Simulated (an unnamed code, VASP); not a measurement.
# Two plane-wave programs on ZnO

INCAR

```
SYSTEM = ZnO
PREC = Accurate
ENCUT = 520
EDIFF = 1E-6
ISMEAR = 0
SIGMA = 0.05
LREAL = .False.
LASPH = .True.
NELM = 100
ALGO = Normal
ISIF = 2
LWAVE = .False.
LCHARG = .False.
GGA = PS
NBANDS = 26
```

KPOINTS

```
regular mesh
0
Gamma
  12 12 6
  0 0 0
```

File POSCAR:

```
ZnO
1.0
    3.1977268427      0.0000000000      0.0000000000
   -1.5988634213      2.7972855355      0.0000000000
    0.0000000000      0.0000000000      5.2143701360
Zn O
2 2
Direct
    0.3333333333      0.6666666667      0.0015876069
    0.6666666667      0.3333333333      0.5015876069
    0.3333333333      0.6666666667      0.3805123931
    0.6666666667      0.3333333333      0.8805123931
```

Input for the unnamed code:

```yaml
crystal:
  lattice:
    - [3.1977268427, 0.0, 0.0]
    - [-1.5988634213, 2.7972855355, 0.0]
    - [0.0, 0.0, 5.214370136]
  atoms:
    - { symbol: Zn, position: [0.3333333333, 0.6666666667, 0.0015876069] }
    - { symbol: Zn, position: [0.6666666667, 0.3333333333, 0.5015876069] }
    - { symbol: O, position: [0.3333333333, 0.6666666667, 0.3805123931] }
    - { symbol: O, position: [0.6666666667, 0.3333333333, 0.8805123931] }
basis:
  ecutwfc: 420
  ecutrho_ratio: 4
kpoints:
  mp_grid: { grid: [12, 12, 6] }
hamiltonian:
  xc: pbesol
scf:
  occupations: { method: gaussian, width: 0.05 }
output:
  forces: true
  stress: true
  eigenvalues: true
```

Change from the starting cell: strain e1 = -0.01, atoms carried along.

Alike in both runs: task single point; functional PBEsol; k mesh 12 × 12 × 6; occupations gaussian, width 0.05 eV; no spin polarisation.

|  | VASP | unnamed code |
| --- | --- | --- |
| version | VASP 6.6.1 | unnamed code |
| potentials or method | VASP PAW PBE potentials, release 64 (Zn, O), cutoff 520 eV | scalar-relativistic, plane waves, PAW |
| valence electrons in the cell | 36 | 36 |

The unnamed code gave:

```
gap on the k mesh at the Fermi level (eV)                     : 0.69
least direct gap on the mesh (eV)                             : 0.69
pressure (GPa)                                                : 1.5
traceless stress, the component that is largest in VASP (GPa) : 1.31
rms of the force components (eV/Å)                            : 0.053
```

Task: Which values does VASP return?

Result: gap on the k mesh at the Fermi level (eV): 0.68; least direct gap on the mesh (eV): 0.68; pressure (GPa): 2.3; traceless stress, the component that is largest in VASP (GPa): 1.35; rms of the force components (eV/Å): 0.057.

VASP's potentials were made for PBE, not for PBEsol. Atom by atom the forces differ by 0.004 eV/Å (rms over components).
